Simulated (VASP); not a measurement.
## MgS: single point with PBEsol

MgS:

```xyz
4
Lattice="4.0971 0.0000 0.0000 0.0000 5.7942 0.0000 0.0000 0.0000 3.9173" Properties=species:S:1:pos:R:3 pbc="T T T"
Mg    0.0000    0.0000    0.0000
Mg    2.0486    2.8971    1.9587
S     2.0486    1.4486    0.0000
S     0.0000    4.3457    1.9587
```

```yaml
Program: VASP 6.6.1
Task: single point
Functional: PBEsol
Potentials_or_basis: VASP PAW PBE potentials, release 64 (Mg, S)
Cutoff: 600 eV
k_mesh: 4 × 4 × 6
Occupations: gaussian, width 0.1 eV
Spin: no spin polarisation
Dipole_correction: no
Further_INCAR_settings: ALGO = Normal; EDIFF = 1e-06; NBANDS = 16
```

```
Pressure               : -1.6 GPa
Largest force          : 0.238 eV/Å
Band gap on the k mesh : 3.06 eV
```

Forces on the atoms (eV/Å):
```
Mg   0.000  0.238  0.000
Mg   0.000  0.238  0.000
S    0.000 -0.238  0.000
S    0.000 -0.238  0.000
```

Stress tensor (GPa, compression positive):
```
-3.51  0.00  0.00
 0.00 -2.00  0.00
 0.00  0.00  0.71
```

Levels at points of the mesh, in eV from the valence-band top:
```
           k point  band 6  band 7  band 8  band 9  band 10  band 11
(0.00, 0.00, 0.00)   -0.15   -0.15    0.00    3.06     3.64     5.55
(0.50, 0.00, 0.00)   -1.56   -0.30   -0.30    6.31     6.31     6.53
(0.00, 0.50, 0.00)   -0.73   -0.49   -0.49    4.79     4.79     6.36
(0.50, 0.50, 0.00)   -0.45   -0.29   -0.29    4.87     4.87     7.27
(0.00, 0.00, 0.50)   -1.49   -0.45   -0.45    6.05     6.05     6.43
(0.50, 0.00, 0.50)   -1.15   -1.15   -1.15    3.61     3.61     5.36
(0.00, 0.50, 0.50)   -0.52   -0.43   -0.43    4.72     4.72     7.25
(0.50, 0.50, 0.50)   -1.89   -1.42   -1.42    5.18     5.18     7.55
```

Wall time 25 s on 1 thread of Intel Xeon 8481C (shared host), peak memory 0.25 GiB.

Caveat: the PAW data sets were made with another functional, which shifts forces and pressure a little.
